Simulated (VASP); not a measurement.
# CuO (C2/c) in VASP: single point with PBE+U

Aim: the single point of CuO with PBE+U.

Program: VASP 6.6.1. These are calculated values, not measurements. Logs are shortened: lines on timing, memory, paths and dates and some standing lists are left out, and cuts for length are marked.

## Step 1: The cell of the first run

It takes space group C2/c (No. 15, monoclinic). Conventional cell: a = 4.683 Å, b = 3.429 Å, c = 5.130 Å, α = 90.00°, β = 99.31°, γ = 90.00°. Cu (site symmetry -1) has 4 O at 1.94 to 1.97 Å within 2.6 Å. O (site symmetry 2) has 4 Cu at 1.94 to 1.97 Å and 2 O at 2.61 Å within 2.7 Å.

## Step 2: Single point, PBE+U

Input file INCAR:

```
SYSTEM = CuO
  PREC = Accurate
  ENCUT = 520
  EDIFF = 1E-6
  ISMEAR = -1
  SIGMA = 0.1
  LREAL = .FALSE.
  LASPH = .TRUE.
  NELM = 150
  ALGO = Normal
  ISIF = 2
  LWAVE = .FALSE.
  LCHARG = .FALSE.
  LMAXMIX = 4
  LDAU = .TRUE.
  LDAUTYPE = 2
  LDAUL = 2 -1
  LDAUU = 6.1 0
  LDAUJ = 0 0
  LDAUPRINT = 1
  GGA = PE
  NBANDS = 25
```

Input file KPOINTS:

```
regular mesh
0
G
  8 8 5
  0 0 0
```

Input file POSCAR:

```
CuO
1.0
    2.3416000000     -1.7144000000      0.0000000000
    2.3416000000      1.7144000000      0.0000000000
   -0.8297400000      0.0000000000      5.0621500000
Cu O
2 2
Direct
    0.0000000000      0.5000000000      0.0000000000
    0.5000000000      0.0000000000      0.5000000000
    0.5719000000      0.4281000000      0.2500000000
    0.4281000000      0.5719000000      0.7500000000
```

Potentials or basis: VASP PAW PBE potentials, release 64 (Cu, O).

Started as:

```
$ cat potpaw_PBE.64/Cu/POTCAR potpaw_PBE.64/O/POTCAR > POTCAR
$ mpirun -np 1 vasp_std > vasp.out
```

OUTCAR:

```text
SYSTEM = CuO
   PREC = Accurate
   ENCUT = 520
   EDIFF = 1E-6
   ISMEAR = -1
   LREAL = .FALSE.
   LASPH = .TRUE.
   NELM = 150
   ISIF = 2
   GGA = PE

 ion  position               nearest neighbor table
   1  0.000  0.500  0.000-   3 1.94   4 1.94   4 1.97   3 1.97
   2  0.500  0.000  0.500-   4 1.94   3 1.94   4 1.97   3 1.97
   3  0.572  0.428  0.250-   2 1.94   1 1.94   2 1.97   1 1.97
   4  0.428  0.572  0.750-   1 1.94   2 1.94   2 1.97   1 1.97

  LATTYP: Found a base centered monoclinic cell.
 ALAT       =     4.6832000000
 B/A-ratio  =     0.7321489580
 C/A-ratio  =     1.0953409799
 COS(beta)  =    -0.1617521216

  Lattice vectors:

 A1 = (   2.3416000000,  -1.7144000000,   0.0000000000)
 A2 = (   2.3416000000,   1.7144000000,   0.0000000000)
 A3 = (  -0.8297400000,   0.0000000000,   5.0621500000)

Analysis of symmetry for initial positions (statically):
=====================================================================
 Subroutine PRICEL returns:
 Original cell was already a primitive cell.

 Routine SETGRP: Setting up the symmetry group for a
 base centered monoclinic supercell.

 Subroutine GETGRP returns: Found  4 space group operations
 (whereof  2 operations were pure point group operations)
 out of a pool of  4 trial point group operations.

The static configuration has the point symmetry S_2 .
 The point group associated with its full space group is C_2h.

Analysis of symmetry for dynamics (positions and initial velocities):
=====================================================================
 Subroutine PRICEL returns:
 Original cell was already a primitive cell.

 Routine SETGRP: Setting up the symmetry group for a
 base centered monoclinic supercell.

 Subroutine GETGRP returns: Found  4 space group operations
 (whereof  2 operations were pure point group operations)
 out of a pool of  4 trial point group operations.

The dynamic configuration has the point symmetry S_2 .
 The point group associated with its full space group is C_2h.

 Subroutine INISYM returns: Found  4 space group operations
 (whereof  2 operations are pure point group operations),
 and found     1 'primitive' translations

----------------------------------------------------------------------------------------

                                     Primitive cell

  volume of cell :      40.6434

  direct lattice vectors                    reciprocal lattice vectors
     2.341600000 -1.714400000  0.000000000     0.213529211 -0.291647224  0.034999699
     2.341600000  1.714400000  0.000000000     0.213529211  0.291647224  0.034999699
    -0.829740000  0.000000000  5.062150000     0.000000000  0.000000000  0.197544522

  length of vectors
     2.902112665  2.902112665  5.129700877     0.363149839  0.363149839  0.197544522

  position of ions in fractional coordinates (direct lattice)
     0.000000000  0.500000000  0.000000000
     0.500000000  1.000000000  0.500000000
     0.571900000  0.428100000  0.250000000
     0.428100000  0.571900000  0.750000000

  ion indices of the primitive-cell ions
   primitive index   ion index
                 1           1
                 2           2
[... 97 lines left out ...]
  Thomas-Fermi vector in A             =   2.648334
   LORBIT       =      0    0 simple, 1 ext, 2 COOP (PROOUT), +10 PAW based schemes
 LDA+U is selected, type is set to LDAUTYPE =  2
   angular momentum for each species LDAUL =     2   -1
   U (eV)           for each species LDAUU =   6.1  0.0
   J (eV)           for each species LDAUJ =   0.0  0.0
   GGA     = PE    functional components
   LHFCALC =     F    Hartree Fock is set to
   AEXX    =    0.0000 exact exchange contribution
   IVDW    =     0    specifies the selected vdW correction
   LEPSILON=     F    determine dielectric tensor
   LRPA    =     F    only Hartree local field effects (RPA)
 non-spin polarized calculation
  energy-cutoff  :      520.00
  volume of cell :       40.64
 maximum number of plane-waves:      1129
 NGX is ok and might be reduce to    24

atom =   1  type =  1  l = 2

 onsite density matrix

spin component  1

  0.9588 -0.0097  0.0096  0.0068 -0.0023
 -0.0097  0.9089  0.0021  0.0790 -0.0225
  0.0096  0.0021  0.9726 -0.0037 -0.0001
  0.0068  0.0790 -0.0037  0.8662  0.0286
 -0.0023 -0.0225 -0.0001  0.0286  0.9609

spin component  2

  0.9588 -0.0097  0.0096  0.0068 -0.0023
 -0.0097  0.9089  0.0021  0.0790 -0.0225
  0.0096  0.0021  0.9726 -0.0037 -0.0001
  0.0068  0.0790 -0.0037  0.8662  0.0286
 -0.0023 -0.0225 -0.0001  0.0286  0.9609

 occupancies and eigenvectors

  o =  0.7966  v =  0.0724  0.5933 -0.0270 -0.7714  0.2168  0.0000  0.0000  0.0000  0.0000  0.0000      0.0000  0.0000  0.0000  0.0000  0.0000  0.0000  0.0000  0.0000  0.0000  0.0000
  o =  0.7966  v =  0.0000  0.0000  0.0000  0.0000  0.0000  0.0724  0.5933 -0.0270 -0.7714  0.2168      0.0000  0.0000  0.0000  0.0000  0.0000  0.0000  0.0000  0.0000  0.0000  0.0000
  o =  0.9542  v =  0.8762  0.1107 -0.4348  0.1688 -0.0492  0.0000  0.0000  0.0000  0.0000  0.0000      0.0000  0.0000  0.0000  0.0000  0.0000  0.0000  0.0000  0.0000  0.0000  0.0000
  o =  0.9542  v =  0.0000  0.0000  0.0000  0.0000  0.0000  0.8762  0.1107 -0.4348  0.1688 -0.0492      0.0000  0.0000  0.0000  0.0000  0.0000  0.0000  0.0000  0.0000  0.0000  0.0000
  o =  0.9684  v = -0.0166 -0.3500 -0.2214 -0.4802 -0.7731  0.0000  0.0000  0.0000  0.0000  0.0000      0.0000  0.0000  0.0000  0.0000  0.0000  0.0000  0.0000  0.0000  0.0000  0.0000
  o =  0.9684  v =  0.0000  0.0000  0.0000  0.0000  0.0000 -0.0166 -0.3500 -0.2214 -0.4802 -0.7731      0.0000  0.0000  0.0000  0.0000  0.0000  0.0000  0.0000  0.0000  0.0000  0.0000
  o =  0.9700  v =  0.0000  0.0000  0.0000  0.0000  0.0000 -0.0788  0.6895  0.2191  0.3493 -0.5902      0.0000  0.0000  0.0000  0.0000  0.0000  0.0000  0.0000  0.0000  0.0000  0.0000
  o =  0.9700  v = -0.0788  0.6895  0.2191  0.3493 -0.5902  0.0000  0.0000  0.0000  0.0000  0.0000      0.0000  0.0000  0.0000  0.0000  0.0000  0.0000  0.0000  0.0000  0.0000  0.0000
  o =  0.9781  v =  0.0000  0.0000  0.0000  0.0000  0.0000 -0.4696  0.1947 -0.8445  0.1543  0.0679      0.0000  0.0000  0.0000  0.0000  0.0000  0.0000  0.0000  0.0000  0.0000  0.0000
  o =  0.9781  v = -0.4696  0.1947 -0.8445  0.1543  0.0679  0.0000  0.0000  0.0000  0.0000  0.0000      0.0000  0.0000  0.0000  0.0000  0.0000  0.0000  0.0000  0.0000  0.0000  0.0000

atom =   2  type =  1  l = 2

 onsite density matrix

spin component  1

  0.9588 -0.0097 -0.0096 -0.0068  0.0023
 -0.0097  0.9089 -0.0021 -0.0790  0.0225
 -0.0096 -0.0021  0.9726 -0.0037 -0.0001
 -0.0068 -0.0790 -0.0037  0.8662  0.0286
  0.0023  0.0225 -0.0001  0.0286  0.9609

spin component  2

  0.9588 -0.0097 -0.0096 -0.0068  0.0023
 -0.0097  0.9089 -0.0021 -0.0790  0.0225
 -0.0096 -0.0021  0.9726 -0.0037 -0.0001
 -0.0068 -0.0790 -0.0037  0.8662  0.0286
  0.0023  0.0225 -0.0001  0.0286  0.9609

 occupancies and eigenvectors

  o =  0.7966  v = -0.0724 -0.5933 -0.0270 -0.7714  0.2168  0.0000  0.0000  0.0000  0.0000  0.0000      0.0000  0.0000  0.0000  0.0000  0.0000  0.0000  0.0000  0.0000  0.0000  0.0000
  o =  0.7966  v =  0.0000  0.0000  0.0000  0.0000  0.0000 -0.0724 -0.5933 -0.0270 -0.7714  0.2168      0.0000  0.0000  0.0000  0.0000  0.0000  0.0000  0.0000  0.0000  0.0000  0.0000
  o =  0.9542  v =  0.8762  0.1107  0.4348 -0.1688  0.0492  0.0000  0.0000  0.0000  0.0000  0.0000      0.0000  0.0000  0.0000  0.0000  0.0000  0.0000  0.0000  0.0000  0.0000  0.0000
  o =  0.9542  v =  0.0000  0.0000  0.0000  0.0000  0.0000  0.8762  0.1107  0.4348 -0.1688  0.0492      0.0000  0.0000  0.0000  0.0000  0.0000  0.0000  0.0000  0.0000  0.0000  0.0000
  o =  0.9684  v =  0.0166  0.3500 -0.2214 -0.4802 -0.7731  0.0000  0.0000  0.0000  0.0000  0.0000      0.0000  0.0000  0.0000  0.0000  0.0000  0.0000  0.0000  0.0000  0.0000  0.0000
  o =  0.9684  v =  0.0000  0.0000  0.0000  0.0000  0.0000  0.0166  0.3500 -0.2214 -0.4802 -0.7731      0.0000  0.0000  0.0000  0.0000  0.0000  0.0000  0.0000  0.0000  0.0000  0.0000
  o =  0.9700  v =  0.0000  0.0000  0.0000  0.0000  0.0000  0.0788 -0.6895  0.2191  0.3493 -0.5902      0.0000  0.0000  0.0000  0.0000  0.0000  0.0000  0.0000  0.0000  0.0000  0.0000
  o =  0.9700  v =  0.0788 -0.6895  0.2191  0.3493 -0.5902  0.0000  0.0000  0.0000  0.0000  0.0000      0.0000  0.0000  0.0000  0.0000  0.0000  0.0000  0.0000  0.0000  0.0000  0.0000
  o =  0.9781  v =  0.0000  0.0000  0.0000  0.0000  0.0000 -0.4696  0.1947  0.8445 -0.1543 -0.0679      0.0000  0.0000  0.0000  0.0000  0.0000  0.0000  0.0000  0.0000  0.0000  0.0000
  o =  0.9781  v = -0.4696  0.1947  0.8445 -0.1543 -0.0679  0.0000  0.0000  0.0000  0.0000  0.0000      0.0000  0.0000  0.0000  0.0000  0.0000  0.0000  0.0000  0.0000  0.0000  0.0000

 number of electron      34.0000010 magnetization

 Free energy of the ion-electron system (eV)
  ---------------------------------------------------
  ext. energy  EPLUGINS =         0.00000000
  ---------------------------------------------------
  free energy    TOTEN  =       -15.63373918 eV

  energy without entropy =      -15.56880990  energy(sigma->0) =      -15.60127454

 E-fermi :   5.0973     XC(G=0): -11.8068

 val. band max:        5.0816918675   @ k =   0.5000   0.5000   0.4000
 cond. band min:       5.1060415320   @ k =  -0.3750   0.3750   0.4000
 fundamental gap:      0.0243496645
 Fermi energy:         5.0972998814

 k-point     1 :       0.0000    0.0000    0.0000
  band No.  band energies     occupation
      1     -14.4510      2.00000
      2     -13.1016      2.00000
      3      -2.9839      2.00000
      4      -0.6463      2.00000
      5      -0.3452      2.00000
      6       0.5898      2.00000
[... 661 lines left out ...]
     24      20.2690      0.00000
     25      20.7466      0.00000

 [... further k-points ...]
[... 5 lines left out ...]
  --------------------------------------------------------------------------------------
  -------------------------------------------------------------------------------------
  Total        0.4976433      0.9152645      0.4043886      0.0000000      0.0000000      0.1271679
  in kB       19.6172844     36.0800659     15.9411505      0.0000000      0.0000000      5.0130062
  external PRESSURE =      23.8795003 kB  Pullay stress =       0.0000000 kB

 VOLUME and BASIS-vectors are now :
 -----------------------------------------------------------------------------
  energy-cutoff  :      520.00
  volume of cell :       40.64
      direct lattice vectors                 reciprocal lattice vectors
     2.341600000 -1.714400000  0.000000000     0.213529211 -0.291647224  0.034999699
     2.341600000  1.714400000  0.000000000     0.213529211  0.291647224  0.034999699
    -0.829740000  0.000000000  5.062150000     0.000000000  0.000000000  0.197544522

 POSITION                                       TOTAL-FORCE (eV/Angst)
 -----------------------------------------------------------------------------------
      1.17080      0.85720      0.00000        -0.000000     -0.000000      0.000000
      0.75593     -0.85720      2.53107        -0.000000     -0.000000      0.000000
      2.13417     -0.24653      1.26554         0.000000      0.050333      0.000000
      1.71930      0.24653      3.79661        -0.000000     -0.050333     -0.000000
 -----------------------------------------------------------------------------------
    total drift:                                0.000000      0.000000     -0.000000

  FREE ENERGIE OF THE ION-ELECTRON SYSTEM (eV)
  ---------------------------------------------------
  free  energy   TOTEN  =       -15.6337391824 eV

  energy  without entropy=      -15.5688099011  energy(sigma->0) =      -15.60127454
```

It took 46 s on 1 thread of Oxide Virtual Turin-like, shared host; peak memory 0.18 GiB.

What came out:

```
Free energy            : -15.6337 eV
Pressure               : 2.4 GPa
Largest force          : 0.050 eV/Å
Band gap on the k mesh : zero (bands 17 and 18 overlap by 0.67 eV)
```

Forces in eV/Å, atoms in the order of the input:
```
Cu   0.000  0.000  0.000
Cu   0.000  0.000  0.000
O    0.000  0.050  0.000
O    0.000 -0.050  0.000
```

Stress tensor (GPa, compression positive):
```
1.96 0.00 0.50
0.00 3.61 0.00
0.50 0.00 1.59
```

Eigenvalues of the final occupation matrices:
```tsv
site	spin	trace	eigenvalues
site 1 d	1	4.67	0.80 0.95 0.97 0.97 0.98
site 1 d	2	4.67	0.80 0.95 0.97 0.97 0.98
site 2 d	1	4.67	0.80 0.95 0.97 0.97 0.98
site 2 d	2	4.67	0.80 0.95 0.97 0.97 0.98
```

Caveat: U without spin polarisation on a metal has little footing.

The gap in the log of VASP goes by the Fermi energy; the results here count the filled bands.